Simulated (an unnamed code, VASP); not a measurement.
**AlN in VASP and in the unnamed code**

```
Al N
1.0
     3.19989    0.00000    0.00000
    -1.59995    2.77119    0.00000
     0.00000    0.00000    5.12795
Al N
2 2
Cartesian
  0.0000 1.8475 -0.0153
  1.5999 0.9237 2.5487
  0.0000 1.8475 1.9383
  1.5999 0.9237 4.5023
```

Change from the starting cell: hydrostatic strain +3.0%.

Alike in both runs: task single point; functional HSE06; k mesh 6 × 6 × 4; no spin polarisation.

|  | VASP | unnamed code |
| --- | --- | --- |
| version | VASP 6.6.1 | unnamed code |
| potentials or method | VASP PAW PBE potentials, release 64 (Al, N) | plane waves, PAW |
| plane-wave cutoff (eV) | 520 | 420 |
| occupations | gaussian, width 0.01 eV | fixed |
| valence electrons in the cell | 16 | 16 |

```csv
,VASP,unnamed code,unnamed code less VASP
gap on the k mesh at the Fermi level (eV),4.76,4.77,+0.012
pressure (GPa),-16.5,-16.4,+0.19
"traceless stress, the component that is largest in VASP (GPa)",0.75,0.67,-0.071
rms of the force components (eV/Å),0.004,0.005,+0.0013
```

Atom by atom the forces differ by 0.001 eV/Å (rms over components). The unnamed code's warnings: stress exchange threshold loose, stress scf threshold loose.

How long it took:

- unnamed code: 32 s of wall time on 1 NVIDIA H100 GPU, with 2 threads of an AMD EPYC 7R13 (Zen 3).

Each time is that of a single run on a shared host, so it is rough. A time includes anything else that the run computed. The unnamed code was a development build.
